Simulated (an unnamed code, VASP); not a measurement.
One calculation of MgO, two programs

INCAR

```
PREC = Accurate ; ENCUT = 840
EDIFF = 1E-6 ; ISMEAR = -1
SIGMA = 0.003 ; LREAL = False
LASPH = True ; NELM = 120
ALGO = Normal ; ISIF = 2
LWAVE = False ; LCHARG = True
GGA = PE ; LELF = True
LVHAR = True ; NBANDS = 15
GGA_COMPAT = False
```

The input KPOINTS:

```
regular mesh
0
Gamma
  7 7 7
```

File POSCAR:

```
MgO
1.0
    0.0000000000      2.1957500000      2.1957500000
    2.1957500000      0.0000000000      2.1957500000
    2.1957500000      2.1957500000      0.0000000000
Mg O
1 1
Direct
    0.0000000000      0.0000000000      0.0000000000
    0.5000000000      0.5000000000      0.5000000000
```

Input for the unnamed code:

```yaml
crystal:
  lattice:
    - [0.0, 2.19575, 2.19575]
    - [2.19575, 0.0, 2.19575]
    - [2.19575, 2.19575, 0.0]
  atoms:
    - { symbol: Mg, position: [0.0, 0.0, 0.0] }
    - { symbol: O, position: [0.5, 0.5, 0.5] }
hamiltonian:
  xc: pbe
  pseudopotentials: { kind: paw }
basis:
  ecutwfc: 420
kpoints:
  mp_grid: { grid: [7, 7, 7] }
scf:
  occupations: { method: fermi_dirac, width: 0.003 }
  lower_state_search: "off"
  algorithm: density_mixing
  max_iter: 100
  mixing: {}
output:
  forces: true
  stress: true
```

Alike in both runs: task single point; functional PBE; k mesh 7 × 7 × 7; occupations fermi-dirac, width 0.003 eV; no spin polarisation.

|  | VASP | unnamed code |
| --- | --- | --- |
| version | VASP 6.6.1 | unnamed code |
| potentials or method | VASP PAW PBE potentials, release 64 (Mg_sv, O) | PAW, plane waves, scalar-relativistic |
| plane-wave cutoff (eV) | 840 | 420 |
| valence electrons in the cell | 16 | 16 |

The unnamed code gave:

| Property | Result |
| --- | --- |
| pressure (GPa) | -11.7 |

Task: Estimate VASP's values.

Result: Pressure (GPa): -11.8.

Cost of the runs:

- unnamed code: 0.34 s of wall time on 2 threads of an Arm Neoverse V2, started by `dft run input.yaml --threads 2 --pin off --max-ram 5120MiB --backend cpu --events-out ev --progress --plain --runs-dir out`.

Each run was timed once on a shared host, so it is rough. A run may also have computed things that aren't shown. The unnamed code was a development build.
